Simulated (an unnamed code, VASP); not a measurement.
**Two plane-wave programs on CoO**

Contents of INCAR:

```
  PREC = Accurate
  ENCUT = 1340
  EDIFF = 1E-6
  ISMEAR = 0
  SIGMA = 0.1
  LREAL = False
  LASPH = True
  NELM = 200
  ALGO = Normal
  ISIF = 2
  LWAVE = False
  LCHARG = False
  ISPIN = 2
  MAGMOM = 3 0
  LORBIT = 11
  LMAXMIX = 4
  LDAU = True
  LDAUTYPE = 2
  LDAUL = 2 -1
  LDAUU = 3.32 0
  LDAUJ = 0 0
  LDAUPRINT = 1
  GGA = PE
  NBANDS = 22
  GGA_COMPAT = False
```

The input KPOINTS:

```
regular mesh
0
Gamma
  8 8 8
```

The input POSCAR:

```
CoO
1.0
   -1.5080001529      1.5080001529      2.1072499549
    1.5080001529     -1.5080001529      2.1072499549
    1.5080001529      1.5080001529     -2.1072499549
Co O
1 1
Direct
    0.0000000000      0.0000000000      0.0000000000
    0.5000000000      0.5000000000      0.0000000000
```

Input for the unnamed code:

```yaml
crystal:
  lattice:
    - [-1.508, 1.508, 2.1072475377]
    - [1.508, -1.508, 2.1072475377]
    - [1.508, 1.508, -2.1072475377]
  atoms:
    - { symbol: Co, position: [0.0, 0.0, 0.0], spin: 3.0 }
    - { symbol: O, position: [0.5, 0.5, 0.0] }
basis:
  ecutwfc: 420
kpoints:
  mp_grid: { grid: [8, 8, 8] }
hamiltonian:
  xc: pbe
  hubbard: { sites: [{ species: Co, l: d, u_eff: 3.32 }] }
scf:
  occupations: { method: gaussian, width: 0.1 }
  lower_state_search: "off"
output:
  forces: true
  stress: true
  eigenvalues: true
  populations: true
magnetization:
  spin_polarized: true
```

Alike in both runs: task single point; functional PBE; k mesh 8 × 8 × 8; occupations gaussian, width 0.1 eV; collinear spin; Hubbard terms Co d U = 3.32 eV.

```csv
,VASP,unnamed code
version,VASP 6.6.1,unnamed code
potentials or method,"VASP PAW PBE potentials, release 64 (Co_sv, O_h)","scalar-relativistic, plane waves, PAW"
plane-wave cutoff (eV),1340,420
valence electrons in the cell,23,23
```

VASP gave:

- gap on the k mesh at the Fermi level (eV): none
- pressure (GPa): 2.3
- traceless stress, the component that is largest in VASP (GPa): -5.05
- net moment per atom (μB): 1.50
- size of the moment on the site where the two differ most (μB): 2.70

**Question.** Which values does the unnamed code return?

**Answer.** gap on the k mesh at the Fermi level (eV): none; pressure (GPa): 4.1; traceless stress, the component that is largest in VASP (GPa): -5.41; net moment per atom (μB): 1.50; size of the moment on the site where the two differ most (μB): 2.59.

Site moments also hang on the region over which each program counts them. The programs project onto different local orbitals, so the same U acts differently, and such runs can settle in different states. A gap of «none» marks a metal or a gap that the smearing closes. The unnamed code's warnings: filled band counts differ across k points.

The k mesh is coarse, so the values compare programs but aren't converged.

Cost of the runs:

- unnamed code: 6.1 s of wall time on 1 thread of an Intel Xeon Platinum 8259CL (Skylake/Cascade Lake), started by `dft run input.yaml --threads 1 --pin off --max-ram 3072MiB --backend cpu --events-out ev --progress --plain --runs-dir out`.

Each time is that of a single run on a shared host, so it is rough. A time includes anything else that the run computed. The unnamed code was a development build. These times show the scale of the cost.
